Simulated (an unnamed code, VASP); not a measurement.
Given: the input of a run of the unnamed code on SnSe.

input.yaml

```yaml
crystal:
  lattice:
    - [11.1868733615, 0.0, 0.0]
    - [0.0, 4.1044657955, 0.0]
    - [0.0, 0.0, 4.3689540449]
  atoms:
    - { symbol: Sn, position: [0.877, 0.75, 0.909] }
    - { symbol: Sn, position: [0.623, 0.25, 0.409] }
    - { symbol: Sn, position: [0.377, 0.75, 0.591] }
    - { symbol: Sn, position: [0.123, 0.25, 0.091] }
    - { symbol: Se, position: [0.643, 0.75, 0.984] }
    - { symbol: Se, position: [0.857, 0.25, 0.484] }
    - { symbol: Se, position: [0.143, 0.75, 0.516] }
    - { symbol: Se, position: [0.357, 0.25, 0.016] }
hamiltonian:
  xc: pbesol
  pseudopotentials: { kind: paw }
kpoints:
  mp_grid: { grid: [3, 6, 6] }
scf:
  occupations: { method: fermi_dirac, width: 0.05 }
output:
  forces: true
  stress: true
  eigenvalues: true
```

Potentials or basis: unnamed-code PAW.

Launch:

```console
$ dft run input.yaml --threads 2 --pin off --max-ram 5120MiB --backend cpu --events-out ev --progress --plain --runs-dir out
```

Translate it to VASP 6.6.1. Potentials there: VASP PAW PBE potentials, release 64 (Sn_d, Se).

As run (the cutoff follows the program's own potentials):

File INCAR:

```
  ALGO = Normal
  EDIFF = 1E-6
  ENCUT = 520
  GGA = PS
  ISIF = 2
  ISMEAR = -1
  LASPH = T
  LCHARG = T
  LELF = T
  LREAL = F
  LVHAR = T
  LWAVE = F
  NBANDS = 50
  NELM = 60
  PREC = Accurate
  SIGMA = 0.05
```

The input KPOINTS:

```
k-points
0
Gamma
  3 6 6
```

File POSCAR:

```
SnSe
1.0
   11.1868733615      0.0000000000      0.0000000000
    0.0000000000      4.1044657955      0.0000000000
    0.0000000000      0.0000000000      4.3689540449
Sn Se
4 4
Direct
    0.8770000000      0.7500000000      0.9090000000
    0.6230000000      0.2500000000      0.4090000000
    0.3770000000      0.7500000000      0.5910000000
    0.1230000000      0.2500000000      0.0910000000
    0.6430000000      0.7500000000      0.9840000000
    0.8570000000      0.2500000000      0.4840000000
    0.1430000000      0.7500000000      0.5160000000
    0.3570000000      0.2500000000      0.0160000000
```

Potentials or basis: VASP PAW PBE potentials, release 64 (Sn_d, Se).

The run is started by

```console
$ cat potpaw_PBE.64/Sn_d/POTCAR potpaw_PBE.64/Se/POTCAR > POTCAR
$ mpirun -np 1 vasp_std > vasp.out
```

Both were run:

|  | VASP | unnamed code | unnamed code less VASP |
| --- | --- | --- | --- |
| gap on the k mesh at the Fermi level (eV) | 0.48 | 0.49 | +0.003 |
| least direct gap on the mesh (eV) | 0.69 | 0.69 | +0.007 |
| pressure (GPa) | 3.2 | 3.1 | -0.08 |
| traceless stress, the component that is largest in VASP (GPa) | 2.31 | 2.28 | -0.032 |
| rms of the force components (eV/Å) | 0.331 | 0.320 | -0.0112 |

VASP's potentials were made for PBE, not for PBEsol. Atom by atom the forces differ by 0.012 eV/Å (rms over components). VASP's potentials hold 80 valence electrons a cell and the unnamed code's 120, so a difference there can come from the potentials and not from the codes.

Noted on the unnamed code's run: odd divisions of the mesh miss points on the zone boundary, where band edges often lie, so the gap on the mesh can be too wide.

Run times:

- unnamed code: 43 s of wall time on 2 threads of an Intel Xeon at 2.5 GHz (Skylake/Cascade Lake), started by `dft run input.yaml --threads 2 --pin off --max-ram 5120MiB --backend cpu --events-out ev --progress --plain --runs-dir out`.

Each time is that of a single run on a shared host, so it is rough. A time includes anything else that the run computed. The unnamed code was a development build. These times show the scale of the cost.
